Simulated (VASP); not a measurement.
Wanted: the native input for a VASP 6.6.1 run.

```
Task                   : single point
Functional             : PBEsol
Potentials or basis    : VASP PAW PBE potentials, release 64 (Zr_sv, S)
Cutoff                 : 520 eV
k mesh                 : 16 × 16 × 16
Occupations            : gaussian, width 0.15 eV
Spin                   : no spin polarisation
Dipole correction      : no
Further INCAR settings : ALGO = Fast; EDIFF = 1e-07; NBANDS = 16
```

The structure of ZrS lies in POSCAR:

```
ZrS
1.0
    0.0000000000      2.6053125000      2.6250000000
    2.6446875000      0.0000000000      2.6250000000
    2.6446875000      2.6053125000      0.0000000000
Zr S
1 1
Direct
    0.0000000000      0.0000000000      0.0000000000
    0.5000000000      0.5000000000      0.5000000000
```

This cell differs from its parent crystal: strain +0.0075 x Voigt [1, -1, 0, 0, 0, 0].

These files were run (other wordings do the same):

INCAR

```
SYSTEM = ZrS
ALGO = Fast ; EDIFF = 1E-7
ENCUT = 520 ; GGA = PS
ISIF = 2 ; ISMEAR = 0
LASPH = .TRUE. ; LCHARG = .FALSE.
LREAL = .FALSE. ; LWAVE = .FALSE.
NBANDS = 16 ; NELM = 60
PREC = Accurate ; SIGMA = 0.15
```

KPOINTS

```
k-points
0
G
  16 16 16
  0 0 0
```

Potentials or basis: VASP PAW PBE potentials, release 64 (Zr_sv, S).

Run with:

```sh
$ cat potpaw_PBE.64/Zr_sv/POTCAR potpaw_PBE.64/S/POTCAR > POTCAR
$ mpirun -np 1 vasp_std > vasp.out
```

It gave:

```json
{"Pressure": "-6.2 GPa", "Band gap on the k mesh": "zero (bands 9 and 10 overlap by 2.80 eV)"}
```

Caveat: the cell differs from its parent crystal (strain +0.0075 x Voigt [1, -1, 0, 0, 0, 0]); the cell stands under tension; the PAW data sets were made with another functional, which shifts forces and pressure a little.

Wall time 20 min on 1 thread of Oxide Virtual Turin-like Processor, on a shared host, peak memory 0.41 GiB.
